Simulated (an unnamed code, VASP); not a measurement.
## LiH in VASP and in the unnamed code

Contents of POSCAR:

```
LiH
1.0
    0.0000000000      2.0364504017      2.0364504017
    2.0364504017      0.0000000000      2.0364504017
    2.0364504017      2.0364504017      0.0000000000
Li H
1 1
Direct
    0.0000000000      0.0000000000      0.0000000000
    0.5000000000      0.5000000000      0.5000000000
```

INCAR.step1

```
ALGO = Normal
EDIFF = 1E-5
ENCUT = 520
GGA = PE
ISIF = 2
ISMEAR = -1
LASPH = True
LCHARG = False
LREAL = False
LWAVE = True
NBANDS = 9
NELM = 60
PREC = Accurate
SIGMA = 0.05
```

The input INCAR.step2:

```
ALGO = Normal
EDIFF = 1E-7
ENCUT = 520
GGA = PE
HFSCREEN = 0.2079
ISIF = 2
ISMEAR = -1
ISTART = 1
LASPH = True
LCHARG = False
LHFCALC = True
LREAL = False
LWAVE = False
NBANDS = 9
NELM = 60
PREC = Accurate
PRECFOCK = Normal
SIGMA = 0.05
```

File KPOINTS:

```
k-points
0
Gamma
  4 4 4
```

Input for the unnamed code:

```yaml
crystal:
  lattice:
    - [0.0, 2.036450401679, 2.036450401679]
    - [2.036450401679, 0.0, 2.036450401679]
    - [2.036450401679, 2.036450401679, 0.0]
  atoms:
    - { symbol: Li, position: [0.0, 0.0, 0.0] }
    - { symbol: H, position: [0.5, 0.5, 0.5] }
kpoints:
  mp_grid: { grid: [4, 4, 4] }
hamiltonian:
  xc: hse06
  pseudopotentials: { kind: paw, source: dft }
scf:
  occupations: { method: fermi_dirac, width: 0.05 }
  convergence: { dr2_threshold: "1e-10 eV" }
  exx: { energy_threshold: "2e-8 eV", singularity: regularized }
output:
  forces: true
  stress: true
  eigenvalues: true
```

Alike in both runs: task single point; functional HSE06; k mesh 4 × 4 × 4; occupations fermi-dirac, width 0.05 eV; no spin polarisation.

|  | VASP | unnamed code |
| --- | --- | --- |
| version | VASP 6.6.1 | unnamed-code development build |
| potentials or method | VASP PAW PBE potentials, release 64 (Li_sv, H) | plane waves, PAW datasets (hand-made set) |
| plane-wave cutoff (eV) | 520 | 800 |
| valence electrons in the cell | 4 | 4 |

```tsv
	VASP	unnamed code	unnamed code less VASP
gap on the k mesh at the Fermi level (eV)	4.02	4.03	+0.002
```

The k mesh is coarse, so the values compare programs but aren't converged. Noted on VASP's run: the cutoff is short for stress, so the pressure is rough.

Command: `mpirun -np 1 vasp_std > vasp.out`.
